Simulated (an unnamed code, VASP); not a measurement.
## Two plane-wave programs on InGaAs2

Contents of POSCAR:

```
InGaAs2
1.0
    4.3496489394      0.0000000000      0.0000000000
    0.0000000000      4.3496489394      0.0000000000
    0.0000000000      0.0000000000      6.1890865230
Ga As In
1 2 1
Direct
    0.0000000000      0.0000000000      0.0000000000
    0.0000000000      0.5000000000      0.2319781077
    0.5000000000      0.0000000000      0.7680218923
    0.5000000000      0.5000000000      0.5000000000
```

File INCAR.step1:

```
SYSTEM = InGaAs2
PREC = Accurate ; ENCUT = 520
ISMEAR = -1 ; SIGMA = 0.02
LREAL = .FALSE. ; LASPH = .TRUE.
NELM = 100 ; NBANDS = 26
GGA = PE ; ALGO = Normal
EDIFF = 1E-4 ; LWAVE = .TRUE.
LCHARG = .FALSE.
```

Contents of INCAR.step2:

```
SYSTEM = InGaAs2
PREC = Accurate ; ENCUT = 520
EDIFF = 1E-7 ; ISMEAR = -1
SIGMA = 0.02 ; LREAL = .FALSE.
LASPH = .TRUE. ; NELM = 100
ALGO = Normal ; ISIF = 2
LWAVE = .FALSE. ; LCHARG = .TRUE.
METAGGA = R2SCAN ; LMIXTAU = .TRUE.
LELF = .TRUE. ; LVHAR = .TRUE.
NBANDS = 26 ; ISTART = 1
```

The input KPOINTS:

```
regular mesh
0
G
  6 6 4
  0 0 0
```

Input for the unnamed code:

```yaml
crystal:
  lattice:
    - [4.3496489394, 0.0, 0.0]
    - [0.0, 4.3496489394, 0.0]
    - [0.0, 0.0, 6.189086523]
  atoms:
    - { symbol: Ga, position: [0.0, 0.0, 0.0] }
    - { symbol: As, position: [0.0, 0.5, 0.2319781077] }
    - { symbol: In, position: [0.5, 0.5, 0.5] }
    - { symbol: As, position: [0.5, 0.0, 0.7680218923] }
kpoints:
  mp_grid: { grid: [6, 6, 4] }
  band_path:
    path:
      - [0.0, 0.0, 0.0]
      - [0.0, 0.5, 0.0]
      - [0.5, 0.5, 0.0]
      - [0.0, 0.0, 0.5]
      - [0.0, 0.5, 0.5]
      - [0.5, 0.5, 0.5]
    npoints: 1
hamiltonian:
  xc: r2scan
scf:
  occupations: { method: fermi_dirac, width: 0.02 }
  n_extra_bands: 5
output:
  forces: true
  stress: true
  eigenvalues: true
```

Change from the starting cell: hydrostatic strain +4.7%.

Alike in both runs: task single point; functional r2SCAN; k mesh 6 × 6 × 4; occupations fermi-dirac, width 0.02 eV; no spin polarisation.

|  | VASP | unnamed code |
| --- | --- | --- |
| version | VASP 6.6.1 | unnamed code |
| potentials or method | VASP PAW PBE potentials, release 64 (Ga_d, As, In_d) | plane waves, PAW |
| plane-wave cutoff (eV) | 520 | 500 |
| valence electrons in the cell | 36 | 56 |

```tsv
	VASP	unnamed code	unnamed code less VASP
pressure (GPa)	-6.2	-6.3	-0.01
```

VASP's potentials were made for PBE, not for r2SCAN. VASP's potentials hold 36 valence electrons a cell and the unnamed code's 56, so a difference there can come from the potentials and not from the codes.
